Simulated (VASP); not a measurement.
# Ge (Pm-3m) in VASP: a series of runs

Runs on Ge. Level: PBE. Tasks: single point.

Everything below comes from runs of VASP 6.6.1. Logs are shortened: lines on timing, memory, paths and dates and some standing lists are left out, and cuts for length are marked.

## Step 1: The cell of the first run

The structure is cubic, space group Pm-3m (No. 221). Conventional cell: a = 2.712 Å, b = 2.712 Å, c = 2.712 Å, α = 90.00°, β = 90.00°, γ = 90.00°. Ge (site symmetry m-3m) has 6 Ge at 2.71 Å within 3.6 Å.

This isn't the form of Ge at room conditions, which is diamond.

## Step 2: Single point, PBE

Contents of INCAR:

```
SYSTEM = Ge
ALGO     = Normal         ! electronic algorithm
EDIFF    = 1E-6           ! SCF threshold, eV
ENCUT    = 520            ! plane-wave cutoff, eV
GGA      = PE             ! functional
ISIF     = 2              ! what is computed and relaxed
ISMEAR   = -1             ! smearing method
LASPH    = .TRUE.         ! aspherical terms in the spheres
LCHARG   = .FALSE.        ! write CHGCAR
LREAL    = .FALSE.        ! projectors in reciprocal space
LWAVE    = .FALSE.        ! write WAVECAR
NBANDS   = 13             ! bands
NELM     = 80             ! most SCF steps
PREC     = Accurate       ! precision mode
SIGMA    = 0.05           ! smearing width, eV
```

Contents of KPOINTS:

```
k-points
0
G
  13 13 13
  0 0 0
```

Contents of POSCAR:

```
Ge
1.0
    2.7120740320      0.0000000000      0.0000000000
    0.0000000000      2.7120740320      0.0000000000
    0.0000000000      0.0000000000      2.7120740320
Ge
1
Direct
    0.0000000000      0.0000000000      0.0000000000
```

Potentials or basis: VASP PAW PBE potentials, release 64 (Ge_d).

Started as:

```sh
$ cat potpaw_PBE.64/Ge_d/POTCAR > POTCAR
$ mpirun -np 1 vasp_std > vasp.out
```

OUTCAR:

```text
SYSTEM = Ge
   EDIFF = 1E-6
   ENCUT = 520
   GGA = PE
   ISIF = 2
   ISMEAR = -1
   LASPH = .TRUE.
   LREAL = .FALSE.
   NELM = 80
   PREC = Accurate

 ion  position               nearest neighbor table
   1  0.000  0.000  0.000-

  LATTYP: Found a simple cubic cell.
 ALAT       =     2.7120740320

  Lattice vectors:

 A1 = (   2.7120740320,   0.0000000000,   0.0000000000)
 A2 = (   0.0000000000,   2.7120740320,   0.0000000000)
 A3 = (   0.0000000000,   0.0000000000,   2.7120740320)

Analysis of symmetry for initial positions (statically):
=====================================================================
 Subroutine PRICEL returns:
 Original cell was already a primitive cell.

 Routine SETGRP: Setting up the symmetry group for a
 simple cubic supercell.

 Subroutine GETGRP returns: Found 48 space group operations
 (whereof 48 operations were pure point group operations)
 out of a pool of 48 trial point group operations.

The static configuration has the point symmetry O_h .

Analysis of symmetry for dynamics (positions and initial velocities):
=====================================================================
 Subroutine PRICEL returns:
 Original cell was already a primitive cell.

 Routine SETGRP: Setting up the symmetry group for a
 simple cubic supercell.

 Subroutine GETGRP returns: Found 48 space group operations
 (whereof 48 operations were pure point group operations)
 out of a pool of 48 trial point group operations.

The dynamic configuration has the point symmetry O_h .

 Subroutine INISYM returns: Found 48 space group operations
 (whereof 48 operations are pure point group operations),
 and found     1 'primitive' translations

----------------------------------------------------------------------------------------

                                     Primitive cell

  volume of cell :      19.9482

  direct lattice vectors                    reciprocal lattice vectors
     2.712074032  0.000000000  0.000000000     0.368721498  0.000000000  0.000000000
     0.000000000  2.712074032  0.000000000     0.000000000  0.368721498  0.000000000
     0.000000000  0.000000000  2.712074032     0.000000000  0.000000000  0.368721498

  length of vectors
     2.712074032  2.712074032  2.712074032     0.368721498  0.368721498  0.368721498

  position of ions in fractional coordinates (direct lattice)
     0.000000000  0.000000000  0.000000000

  ion indices of the primitive-cell ions
   primitive index   ion index
                 1           1

----------------------------------------------------------------------------------------

 KPOINTS: k-points

Automatic generation of k-mesh.
 Grid dimensions read from file:
 generate k-points for:   13   13   13

 Generating k-lattice:

  Cartesian coordinates                     Fractional coordinates (reciprocal lattice)
     0.028363192  0.000000000  0.000000000     0.076923077  0.000000000  0.000000000
     0.000000000  0.028363192  0.000000000     0.000000000  0.076923077  0.000000000
     0.000000000  0.000000000  0.028363192     0.000000000  0.000000000  0.076923077

  Length of vectors
     0.028363192  0.028363192  0.028363192

  Shift w.r.t. Gamma in fractional coordinates (k-lattice)
     0.000000000  0.000000000  0.000000000

 Subroutine IBZKPT returns following result:
 ===========================================

 Found     84 irreducible k-points:

 Following reciprocal coordinates:
            Coordinates               Weight
  0.000000  0.000000  0.000000      1.000000
  0.076923  0.000000  0.000000      6.000000
  0.153846  0.000000  0.000000      6.000000
  0.230769  0.000000  0.000000      6.000000
  0.307692  0.000000  0.000000      6.000000
  0.384615  0.000000  0.000000      6.000000
[... 16 lines left out ...]
  0.307692  0.307692  0.000000     12.000000
  0.384615  0.307692  0.000000     24.000000
 [... further k-points ...]
   k-points           NKPTS =     84   k-points in BZ     NKDIM =     84   number of bands    NBANDS=     13
   number of dos      NEDOS =    301   number of ions     NIONS =      1
   total plane-waves  NPLWV =   8000
   dimension x,y,z NGX =    20 NGY =   20 NGZ =   20
   dimension x,y,z NGXF=    40 NGYF=   40 NGZF=   40
   ions per type =               1
   NGX,Y,Z   is equivalent  to a cutoff of  12.26, 12.26, 12.26 a.u.
   NGXF,Y,Z  is equivalent  to a cutoff of  24.52, 24.52, 24.52 a.u.
 SYSTEM =  Ge
   PREC   = accura    normal or accurate (medium, high low for compatibility)
   ISTART =      0    job   : 0-new  1-cont  2-samecut
   ICHARG =      2    charge: 1-file 2-atom 10-const
   ISPIN  =      1    spin polarized calculation?
   LNONCOLLINEAR =      F non collinear calculations
   LSORBIT =      F    spin-orbit coupling
   LASPH  =      T    aspherical Exc in radial PAW
   ENCUT  =  520.0 eV  38.22 Ry    6.18 a.u.   5.04  5.04  5.04*2*pi/ulx,y,z
   NELM   =     80;   NELMIN=  2; NELMDL= -5     # of ELM steps
   EDIFF  = 0.1E-05   stopping-criterion for ELM
   LREAL  =      F    real-space projection
   EDIFFG = 0.1E-04   stopping-criterion for IOM
   NSW    =      0    number of steps for IOM
   IBRION =     -1    ionic relax: 0-MD 1-quasi-New 2-CG
   NFREE  =      0    steps in history (QN), initial steepest desc. (CG)
   ISIF   =      2    stress and relaxation
   ISYM   =      2    0-nonsym 1-usesym 2-fastsym
   POTIM  = 0.5000    time-step for ionic-motion
   TEBEG  =    0.0;   TEEND  =   0.0 temperature during run
   PSTRESS=    0.0 pullay stress
   NELECT =      14.0000    total number of electrons
   NUPDOWN=      -1.0000    fix difference up-down
   EMIN   =  10.00;   EMAX   =-10.00  energy-range for DOS
   EFERMI =   0.00;   METHOD = LEGACY
   ISMEAR =    -1;   SIGMA  =   0.05  broadening in eV -4-tet -1-fermi 0-gaus
   EFERMI_NEDOS =   21; number of points for ismear=-14 and -15
   IALGO  =     38    algorithm
   IMIX   =      4    mixing-type and parameters
     AMIX     =   0.40;   BMIX     =  1.00
     AMIX_MAG =   1.60;   BMIX_MAG =  1.00
  volume/ion in A,a.u.               =      19.95       134.62
  Fermi-wavevector in a.u.,A,eV,Ry     =   1.454842  2.749254 28.797637  2.116567
  Thomas-Fermi vector in A             =   2.571946
   LORBIT       =      0    0 simple, 1 ext, 2 COOP (PROOUT), +10 PAW based schemes
   GGA     = PE    functional components
   LHFCALC =     F    Hartree Fock is set to
   AEXX    =    0.0000 exact exchange contribution
   IVDW    =     0    specifies the selected vdW correction
   LEPSILON=     F    determine dielectric tensor
   LRPA    =     F    only Hartree local field effects (RPA)
 non-spin polarized calculation
  energy-cutoff  :      520.00
  volume of cell :       19.95
 maximum number of plane-waves:       552
   NGX = 11   NGY = 11   NGZ = 11

 number of electron      13.9999970 magnetization

 Free energy of the ion-electron system (eV)
  ---------------------------------------------------
  ext. energy  EPLUGINS =         0.00000000
  ---------------------------------------------------
  free energy    TOTEN  =        -4.28011768 eV

  energy without entropy =       -4.27565430  energy(sigma->0) =       -4.27788599

 E-fermi :   5.9659     XC(G=0): -10.8984

 val. band max:        5.9409867180   @ k =   0.4615   0.4615   0.3846
 cond. band min:       5.9673726597   @ k =   0.2308   0.0000   0.0000
 fundamental gap:      0.0263859416
 Fermi energy:         5.9658534087

 k-point     1 :       0.0000    0.0000    0.0000
  band No.  band energies     occupation
      1     -18.7619      2.00000
      2     -18.7619      2.00000
      3     -18.5200      2.00000
      4     -18.5200      2.00000
      5     -18.5200      2.00000
      6      -6.8148      2.00000
      7      12.4799      0.00000
      8      12.4799      0.00000
      9      12.4799      0.00000
     10      15.9165      0.00000
     11      15.9165      0.00000
     12      18.3201      0.00000
     13      34.4949      0.00000

 k-point     2 :       0.0769    0.0000    0.0000
  band No.  band energies     occupation
      1     -18.7611      2.00000
      2     -18.7510      2.00000
      3     -18.5236      2.00000
      4     -18.5236      2.00000
      5     -18.5197      2.00000
      6      -6.6994      2.00000
      7      10.8851      0.00000
      8      12.5907      0.00000
      9      12.5907      0.00000
     10      16.0195      0.00000
     11      17.0339      0.00000
     12      19.0974      0.00000
     13      31.8732      0.00000

 k-point     3 :       0.1538    0.0000    0.0000
  band No.  band energies     occupation
      1     -18.7590      2.00000
      2     -18.7208      2.00000
      3     -18.5337      2.00000
      4     -18.5337      2.00000
      5     -18.5189      2.00000
      6      -6.3544      2.00000
      7       8.3931      0.00000
      8      12.9161      0.00000
      9      12.9161      0.00000
     10      16.3266      0.00000
     11      17.8114      0.00000
     12      21.6840      0.00000
     13      29.2464      0.00000

 k-point     4 :       0.2308    0.0000    0.0000
  band No.  band energies     occupation
      1     -18.7561      2.00000
      2     -18.6783      2.00000
      3     -18.5479      2.00000
      4     -18.5479      2.00000
      5     -18.5177      2.00000
      6      -5.7850      2.00000
      7       5.9674      0.98481
      8      13.4327      0.00000
      9      13.4327      0.00000
     10      16.8310      0.00000
     11      18.4113      0.00000
     12      24.7257      0.00000
     13      26.8888      0.00000

 k-point     5 :       0.3077    0.0000    0.0000
  band No.  band energies     occupation
      1     -18.7529      2.00000
      2     -18.6334      2.00000
      3     -18.5628      2.00000
      4     -18.5628      2.00000
      5     -18.5165      2.00000
      6      -5.0087      2.00000
      7       3.7588      2.00000
      8      14.0879      0.00000
      9      14.0879      0.00000
     10      17.5128      0.00000
     11      19.1397      0.00000
     12      24.8547      0.00000
     13      24.8547      0.00000
[... 257 lines left out ...]
 k-point    22 :       0.4615    0.2308    0.0000
  band No.  band energies     occupation
      1     -18.6964      2.00000
      2     -18.6224      2.00000
      3     -18.5788      2.00000
      4     -18.5416      2.00000
      5     -18.5326      2.00000
      6      -2.2376      2.00000
      7       1.5321      2.00000
      8       9.1181      0.00000
      9      14.1392      0.00000
     10      16.2016      0.00000
     11      21.5205      0.00000
     12      23.2439      0.00000
     13      23.2578      0.00000

 k-point    23 :       0.3077    0.3077    0.0000
  band No.  band energies     occupation
      1     -18.6895      2.00000
      2     -18.6186      2.00000
      3     -18.5588      2.00000
      4     -18.5575      2.00000
      5     -18.5533      2.00000
      6      -3.2095      2.00000
      7       5.0220      2.00000
      8       5.9337      1.31110
      9      14.8042      0.00000
     10      15.6940      0.00000
     11      20.3141      0.00000
     12      26.1432      0.00000
     13      26.7730      0.00000

 k-point    24 :       0.3846    0.3077    0.0000
  band No.  band energies     occupation
      1     -18.6811      2.00000
      2     -18.6347      2.00000
      3     -18.5702      2.00000
      4     -18.5568      2.00000
      5     -18.5200      2.00000
      6      -2.2859      2.00000
      7       3.5127      2.00000
      8       6.3377      0.00118
      9      13.1286      0.00000
     10      16.3715      0.00000
     11      21.2418      0.00000
     12      24.8738      0.00000
     13      25.4236      0.00000

 [... further k-points ...]

------------------------ aborting loop because EDIFF is reached ----------------------------------------

  FORCE on cell =-STRESS in cart. coord.  units (eV):
  Direction    XX          YY          ZZ          XY          YZ          ZX
  --------------------------------------------------------------------------------------
  -------------------------------------------------------------------------------------
  Total       -0.0108813     -0.0108813     -0.0108813     -0.0000000     -0.0000000      0.0000000
  in kB       -0.8739469     -0.8739469     -0.8739469     -0.0000000     -0.0000000      0.0000000
  external PRESSURE =      -0.8739469 kB  Pullay stress =       0.0000000 kB

 VOLUME and BASIS-vectors are now :
 -----------------------------------------------------------------------------
  energy-cutoff  :      520.00
  volume of cell :       19.95
      direct lattice vectors                 reciprocal lattice vectors
     2.712074032  0.000000000  0.000000000     0.368721498  0.000000000  0.000000000
     0.000000000  2.712074032  0.000000000     0.000000000  0.368721498  0.000000000
     0.000000000  0.000000000  2.712074032     0.000000000  0.000000000  0.368721498

 POSITION                                       TOTAL-FORCE (eV/Angst)
 -----------------------------------------------------------------------------------
      0.00000      0.00000      0.00000         0.000000      0.000000      0.000000
 -----------------------------------------------------------------------------------
    total drift:                                0.000000      0.000000      0.000000

  FREE ENERGIE OF THE ION-ELECTRON SYSTEM (eV)
  ---------------------------------------------------
  free  energy   TOTEN  =        -4.2801176804 eV

  energy  without entropy=       -4.2756543006  energy(sigma->0) =       -4.27788599
```

It took 4.9 s on 1 thread of Intel Xeon 6975P-C (Granite Rapids), shared host; peak memory 0.14 GiB.

Results:

| Property | Result |
| --- | --- |
| Free energy | -4.2801 eV |
| Pressure | -0.1 GPa |
| Band gap on the k mesh | zero (bands 7 and 8 overlap by 8.83 eV) |

## Step 3: Single point, PBE

Contents of INCAR:

```
PREC     = Accurate       # precision mode
ENCUT    = 520            # plane-wave cutoff, eV
EDIFF    = 1E-6           # SCF threshold, eV
ISMEAR   = -1             # smearing method
SIGMA    = 0.05           # smearing width, eV
LREAL    = False          # projectors in reciprocal space
LASPH    = True           # aspherical terms in the spheres
NELM     = 60             # most SCF steps
ALGO     = Normal         # electronic algorithm
ISIF     = 2              # what is computed and relaxed
LWAVE    = False          # write WAVECAR
LCHARG   = True           # write CHGCAR
GGA      = PE             # functional
LELF     = True           # ELF
LVHAR    = True         
NBANDS   = 13             # bands
```

Contents of KPOINTS:

```
Automatic mesh
0
Gamma
  13 13 13
```

POSCAR is that of step 2.

Potentials or basis: VASP PAW PBE potentials, release 64 (Ge_d).

Started as:

```sh
$ cat potpaw_PBE.64/Ge_d/POTCAR > POTCAR
$ mpirun -np 1 vasp_std > vasp.out
```

Run time: 5 s. Hardware: 1 thread of Intel Xeon 6975P-C (Granite Rapids), shared host; peak memory 0.13 GiB.

The run converged. Its results:

```
Free energy            : -4.2801 eV
Pressure               : -0.1 GPa
Band gap on the k mesh : zero (bands 7 and 8 overlap by 8.83 eV)
```

Levels at points of the mesh, in eV from the Fermi level:
```csv
k point,band 3,band 4,band 5,band 6,band 7,band 8,band 9,band 10,band 11,band 12
"(0.00, 0.00, 0.00)",-24.49,-24.49,-24.49,-12.78,6.51,6.51,6.51,9.95,9.95,12.35
```
